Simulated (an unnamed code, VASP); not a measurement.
# Two plane-wave programs on SiGe

```xyz
4
Lattice="3.9044 0.0000 0.0000 -1.9522 3.3813 0.0000 0.0000 0.0000 6.4537" Properties=species:S:1:pos:R:3 pbc="T T T"
Si    1.9522    1.1271    5.6435
Si    0.0000    2.2542    2.4167
Ge    1.9522    1.1271    3.2303
Ge    0.0000    2.2542    0.0034
```

Alike in both runs: task single point; functional r2SCAN; k mesh 12 × 12 × 4; occupations gaussian, width 0.02 eV; no spin polarisation.

```csv
,VASP,unnamed code
version,VASP 6.6.1,unnamed code
potentials or method,"VASP PAW PBE potentials, release 64 (Si, Ge_d)","scalar-relativistic, plane waves, PAW"
plane-wave cutoff (eV),520,500
valence electrons in the cell,36,36
```

|  | VASP | unnamed code | unnamed code less VASP |
| --- | --- | --- | --- |
| gap on the k mesh at the Fermi level (eV) | 0.66 | 0.66 | 0.000 |
| least direct gap on the mesh (eV) | 0.78 | 0.79 | +0.007 |
| pressure (GPa) | -0.1 | 0.0 | +0.05 |

VASP's potentials were made for PBE, not for r2SCAN.

How long it took:

- unnamed code: 5.6 s of wall time on 1 thread of an AMD EPYC 9R45 (Zen 5), started by `dft run input.yaml --threads 1 --pin off --max-ram 2560MiB --backend cpu --events-out ev --progress --plain --runs-dir out`.

Each run was timed once on a host shared with other jobs, which can slow it. A run may also have computed things that aren't shown. The unnamed code was a development build. These times show the scale of the cost.
